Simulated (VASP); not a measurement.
# YC2 in VASP: a series of runs

Runs on YC2. Level: PBE. Tasks: single point.

Program: VASP 6.6.1. These are calculated values, not measurements. Logs are shortened: lines on timing, memory, paths and dates and some standing lists are left out, and cuts for length are marked.

## (1) The cell of the first run

The cell holds a disordered packing, 6 atoms: a = 4.768 Å, b = 4.146 Å, c = 4.822 Å, α = 91.41°, β = 103.40°, γ = 73.84°.

## (2) Single point, PBE

The input, INCAR:

```
SYSTEM = YC2
  PREC = Accurate
  ENCUT = 520
  EDIFF = 1E-6
  ISMEAR = -1
  SIGMA = 0.1
  LREAL = .FALSE.
  LASPH = .TRUE.
  NELM = 120
  ALGO = Normal
  ISIF = 2
  LWAVE = .FALSE.
  LCHARG = .FALSE.
  GGA = PE
  NBANDS = 28
  GGA_COMPAT = .FALSE.
```

The input, KPOINTS:

```
Automatic mesh
0
G
  3 4 3
  0 0 0
```

The input, POSCAR:

```
YC2
1.0
    4.5272470000      1.2258420000     -0.8582250000
    0.0692060000      4.1437950000     -0.1285270000
   -0.2738910000      0.0350180000      4.8139470000
Y C
2 4
Direct
    0.6530605284      0.4910582120      0.4309615604
    0.1965522452      0.8487813044      0.8728447499
    0.7028629870     -0.1059781176      0.0148673298
    0.1001869907      0.4838234032      0.2659369433
    0.6268132374      0.0332085027      0.7176817651
    0.2941633779      0.0974002751      0.3876978559
```

Potentials or basis: VASP PAW PBE potentials, release 64 (Y_sv, C).

Launch:

```console
> cat potpaw_PBE.64/Y_sv/POTCAR potpaw_PBE.64/C/POTCAR > POTCAR
> mpirun -np 1 vasp_std > vasp.out
```

OUTCAR:

```text
SYSTEM = YC2
   PREC = Accurate
   ENCUT = 520
   EDIFF = 1E-6
   ISMEAR = -1
   LREAL = .FALSE.
   LASPH = .TRUE.
   NELM = 120
   ISIF = 2
   GGA = PE

 ion  position               nearest neighbor table
   1  0.653  0.491  0.431-   5 2.42   4 2.43   4 2.58   5 2.60   6 2.60   6 2.65   3 2.74   6 3.09
                             3 3.14   2 3.14   2 3.42   2 3.50   2 3.59
   2  0.197  0.849  0.873-   3 2.41   5 2.54   3 2.56   5 2.64   4 2.65   6 2.65   6 2.76   1 3.14
                             4 3.20   1 3.42   1 3.50   1 3.59
   3  0.703  0.894  0.015-   5 1.48   2 2.41   2 2.56   1 2.74   1 3.14
   4  0.100  0.484  0.266-   6 1.65   1 2.43   1 2.58   2 2.65   2 3.20
   5  0.627  0.033  0.718-   3 1.48   6 1.93   1 2.42   2 2.54   1 2.60   2 2.64
   6  0.294  0.097  0.388-   4 1.65   5 1.93   1 2.60   1 2.65   2 2.65   2 2.76   1 3.09

  LATTYP: Found a triclinic cell.
 ALAT       =     4.1463653556
 B/A-ratio  =     1.5149468831
 C/A-ratio  =     1.1499576907
 COS(alpha) =     0.0058348341
 COS(beta)  =     0.2783573511
 COS(gamma) =     0.6411772520

  Lattice vectors:

 A1 = (   0.0692060000,   4.1437950000,  -0.1285270000)
 A2 = (  -0.2046850000,   4.1788130000,   4.6854200000)
 A3 = (   4.5272470000,   1.2258420000,  -0.8582250000)

Analysis of symmetry for initial positions (statically):
=====================================================================
 Subroutine PRICEL returns:
 Original cell was already a primitive cell.

 Routine SETGRP: Setting up the symmetry group for a
 triclinic supercell.

 Subroutine GETGRP returns: Found  1 space group operations
 (whereof  1 operations were pure point group operations)
 out of a pool of  2 trial point group operations.

The static configuration has the point symmetry C_1 .

Analysis of symmetry for dynamics (positions and initial velocities):
=====================================================================
 Subroutine PRICEL returns:
 Original cell was already a primitive cell.

 Routine SETGRP: Setting up the symmetry group for a
 triclinic supercell.

 Subroutine GETGRP returns: Found  1 space group operations
 (whereof  1 operations were pure point group operations)
 out of a pool of  2 trial point group operations.

The dynamic configuration has the point symmetry C_1 .

 Subroutine INISYM returns: Found  1 space group operations
 (whereof  1 operations are pure point group operations),
 and found     1 'primitive' translations

----------------------------------------------------------------------------------------

                                     Primitive cell

  volume of cell :      88.9886

  direct lattice vectors                    reciprocal lattice vectors
     4.527247000  1.225842000 -0.858225000     0.224214279 -0.003348201  0.012781096
     0.069206000  4.143795000 -0.128527000    -0.066651156  0.242265547 -0.005554446
    -0.273891000  0.035018000  4.813947000     0.038193156  0.005871306  0.209860050

  length of vectors
     4.768144729  4.146365356  4.821859419     0.224603227  0.251328120  0.213387980

  position of ions in fractional coordinates (direct lattice)
     0.653060528  0.491058212  0.430961560
     0.196552245  0.848781304  0.872844750
     0.702862987  0.894021882  0.014867330
     0.100186991  0.483823403  0.265936943
     0.626813237  0.033208503  0.717681765
     0.294163378  0.097400275  0.387697856

  ion indices of the primitive-cell ions
   primitive index   ion index
                 1           1
                 2           2
                 3           3
                 4           4
                 5           5
                 6           6

----------------------------------------------------------------------------------------

 KPOINTS: Automatic mesh

Automatic generation of k-mesh.
 Grid dimensions read from file:
 generate k-points for:    3    4    3

 Generating k-lattice:

  Cartesian coordinates                     Fractional coordinates (reciprocal lattice)
     0.074738093 -0.001116067  0.004260365     0.333333333 -0.000000000  0.000000000
    -0.016662789  0.060566387 -0.001388611     0.000000000  0.250000000 -0.000000000
     0.012731052  0.001957102  0.069953350    -0.000000000  0.000000000  0.333333333

  Length of vectors
     0.074867742  0.062832030  0.071129327

  Shift w.r.t. Gamma in fractional coordinates (k-lattice)
     0.000000000  0.000000000  0.000000000

 Subroutine IBZKPT returns following result:
 ===========================================

 Found     19 irreducible k-points:

 Following reciprocal coordinates:
            Coordinates               Weight
  0.000000  0.000000  0.000000      1.000000
  0.333333 -0.000000  0.000000      2.000000
 -0.000000  0.250000 -0.000000      2.000000
  0.333333  0.250000  0.000000      2.000000
 -0.333333  0.250000 -0.000000      2.000000
 -0.000000  0.500000 -0.000000      1.000000
[... 11 lines left out ...]
  0.333333 -0.250000  0.333333      2.000000
 -0.333333 -0.250000  0.333333      2.000000
   k-points           NKPTS =     19   k-points in BZ     NKDIM =     19   number of bands    NBANDS=     28
   number of dos      NEDOS =    301   number of ions     NIONS =      6
   total plane-waves  NPLWV =  41472
   dimension x,y,z NGX =    36 NGY =   32 NGZ =   36
   dimension x,y,z NGXF=    72 NGYF=   64 NGZF=   72
   ions per type =               2   4
   NGX,Y,Z   is equivalent  to a cutoff of  12.55, 12.83, 12.41 a.u.
   NGXF,Y,Z  is equivalent  to a cutoff of  25.10, 25.66, 24.82 a.u.
 SYSTEM =  YC2
   PREC   = accura    normal or accurate (medium, high low for compatibility)
   ISTART =      0    job   : 0-new  1-cont  2-samecut
   ICHARG =      2    charge: 1-file 2-atom 10-const
   ISPIN  =      1    spin polarized calculation?
   LNONCOLLINEAR =      F non collinear calculations
   LSORBIT =      F    spin-orbit coupling
   LASPH  =      T    aspherical Exc in radial PAW
   ENCUT  =  520.0 eV  38.22 Ry    6.18 a.u.   8.87  7.71  8.97*2*pi/ulx,y,z
   NELM   =    120;   NELMIN=  2; NELMDL= -5     # of ELM steps
   EDIFF  = 0.1E-05   stopping-criterion for ELM
   LREAL  =      F    real-space projection
   EDIFFG = 0.1E-04   stopping-criterion for IOM
   NSW    =      0    number of steps for IOM
   IBRION =     -1    ionic relax: 0-MD 1-quasi-New 2-CG
   NFREE  =      0    steps in history (QN), initial steepest desc. (CG)
   ISIF   =      2    stress and relaxation
   ISYM   =      2    0-nonsym 1-usesym 2-fastsym
   POTIM  = 0.5000    time-step for ionic-motion
   TEBEG  =    0.0;   TEEND  =   0.0 temperature during run
   PSTRESS=    0.0 pullay stress
   NELECT =      38.0000    total number of electrons
   NUPDOWN=      -1.0000    fix difference up-down
   EMIN   =  10.00;   EMAX   =-10.00  energy-range for DOS
   EFERMI =   0.00;   METHOD = LEGACY
   ISMEAR =    -1;   SIGMA  =   0.10  broadening in eV -4-tet -1-fermi 0-gaus
   EFERMI_NEDOS =   21; number of points for ismear=-14 and -15
   IALGO  =     38    algorithm
   IMIX   =      4    mixing-type and parameters
     AMIX     =   0.40;   BMIX     =  1.00
     AMIX_MAG =   1.60;   BMIX_MAG =  1.00
  volume/ion in A,a.u.               =      14.83       100.09
  Fermi-wavevector in a.u.,A,eV,Ry     =   1.232796  2.329647 20.677949  1.519786
  Thomas-Fermi vector in A             =   2.367552
   LORBIT       =      0    0 simple, 1 ext, 2 COOP (PROOUT), +10 PAW based schemes
   GGA     = PE    functional components
   LHFCALC =     F    Hartree Fock is set to
   AEXX    =    0.0000 exact exchange contribution
   IVDW    =     0    specifies the selected vdW correction
   LEPSILON=     F    determine dielectric tensor
   LRPA    =     F    only Hartree local field effects (RPA)
 non-spin polarized calculation
  energy-cutoff  :      520.00
  volume of cell :       88.99
 maximum number of plane-waves:      2407
   NGX = 17   NGY = 15   NGZ = 17

 number of electron      38.0000000 magnetization

 Free energy of the ion-electron system (eV)
  ---------------------------------------------------
  ext. energy  EPLUGINS =         0.00000000
  ---------------------------------------------------
  free energy    TOTEN  =       -45.06570676 eV

  energy without entropy =      -44.98013216  energy(sigma->0) =      -45.02291946

 E-fermi :   4.3557     XC(G=0): -10.4711

 val. band max:        4.3544381537   @ k =  -0.3333   0.5000   0.3333
 cond. band min:       4.3674904238   @ k =  -0.3333  -0.2500   0.3333
 fundamental gap:      0.0130522701
 Fermi energy:         4.3556977061

 k-point     1 :       0.0000    0.0000    0.0000
  band No.  band energies     occupation
      1     -38.1843      2.00000
      2     -37.9383      2.00000
      3     -18.4797      2.00000
      4     -18.3412      2.00000
      5     -18.2124      2.00000
      6     -18.0346      2.00000
[... 20 lines left out ...]
     27       9.5628      0.00000
     28       9.9770      0.00000

 k-point     2 :       0.3333   -0.0000    0.0000
  band No.  band energies     occupation
      1     -38.1771      2.00000
      2     -37.9445      2.00000
      3     -18.3988      2.00000
      4     -18.3353      2.00000
      5     -18.2802      2.00000
      6     -18.0468      2.00000
[... 20 lines left out ...]
     27       9.2448      0.00000
     28       9.4421      0.00000

 k-point     3 :      -0.0000    0.2500   -0.0000
  band No.  band energies     occupation
      1     -38.1796      2.00000
      2     -37.9392      2.00000
      3     -18.4245      2.00000
      4     -18.3591      2.00000
      5     -18.2307      2.00000
      6     -18.0561      2.00000
[... 461 lines left out ...]
      3     -18.5214      2.00000
      4     -18.3658      2.00000
      5     -18.3437      2.00000
      6     -18.0589      2.00000
[... 20 lines left out ...]
     27       9.0255      0.00000
     28       9.2933      0.00000

 k-point    19 :      -0.3333   -0.2500    0.3333
  band No.  band energies     occupation
      1     -38.1748      2.00000
      2     -37.9423      2.00000
      3     -18.4907      2.00000
      4     -18.3752      2.00000
      5     -18.2742      2.00000
      6     -18.0517      2.00000
[... 20 lines left out ...]
     27       8.8430      0.00000
     28       9.3972      0.00000

------------------------ aborting loop because EDIFF is reached ----------------------------------------

  FORCE on cell =-STRESS in cart. coord.  units (eV):
  Direction    XX          YY          ZZ          XY          YZ          ZX
  --------------------------------------------------------------------------------------
  -------------------------------------------------------------------------------------
  Total       -1.8718073     -7.4511589    -10.1347372      2.6904636      1.8565219      0.0093317
  in kB      -33.7005854   -134.1529197   -182.4688766     48.4399207     33.4253830      0.1680105
  external PRESSURE =    -116.7741272 kB  Pullay stress =       0.0000000 kB

 VOLUME and BASIS-vectors are now :
 -----------------------------------------------------------------------------
  energy-cutoff  :      520.00
  volume of cell :       88.99
      direct lattice vectors                 reciprocal lattice vectors
     4.527247000  1.225842000 -0.858225000     0.224214279 -0.003348201  0.012781096
     0.069206000  4.143795000 -0.128527000    -0.066651156  0.242265547 -0.005554446
    -0.273891000  0.035018000  4.813947000     0.038193156  0.005871306  0.209860050

 POSITION                                       TOTAL-FORCE (eV/Angst)
 -----------------------------------------------------------------------------------
      2.87251      2.85048      1.45104         0.195478      0.358243     -1.135620
      0.70952      3.78868      3.92405        -1.223210      0.574310      0.421834
      3.23983      4.56676     -0.64655        -1.293426      0.540814     -3.573505
      0.41422      2.13699      1.13204         3.833349     -3.580939      0.525569
      2.64347      0.93112      2.91267         0.320022     -0.771547      3.116701
      1.23230      0.77778      1.60138        -1.832213      2.879119      0.645022
 -----------------------------------------------------------------------------------
    total drift:                               -0.000345      0.000272      0.000015

  FREE ENERGIE OF THE ION-ELECTRON SYSTEM (eV)
  ---------------------------------------------------
  free  energy   TOTEN  =       -45.0657067617 eV

  energy  without entropy=      -44.9801321622  energy(sigma->0) =      -45.02291946
```

Wall time 32 s (1 thread of Intel Xeon (Emerald Rapids), shared host); peak memory 0.22 GiB.

What came out:

| Property | Result |
| --- | --- |
| Free energy | -45.0657 eV |
| Pressure | -11.7 GPa |
| Largest force | 5.272 eV/Å |
| Band gap on the k mesh | zero (bands 19 and 20 overlap by 0.37 eV) |

Forces in eV/Å, atoms in the order of the input:
```
Y    0.195  0.358 -1.136
Y   -1.223  0.574  0.422
C   -1.293  0.541 -3.574
C    3.833 -3.581  0.526
C    0.320 -0.772  3.117
C   -1.832  2.879  0.645
```

Caveat: the k points lie up to 0.47 Å⁻¹ apart.

(Part 1 of 2 ends here.)

The gap in the log of VASP goes by the Fermi energy; the results here count the filled bands.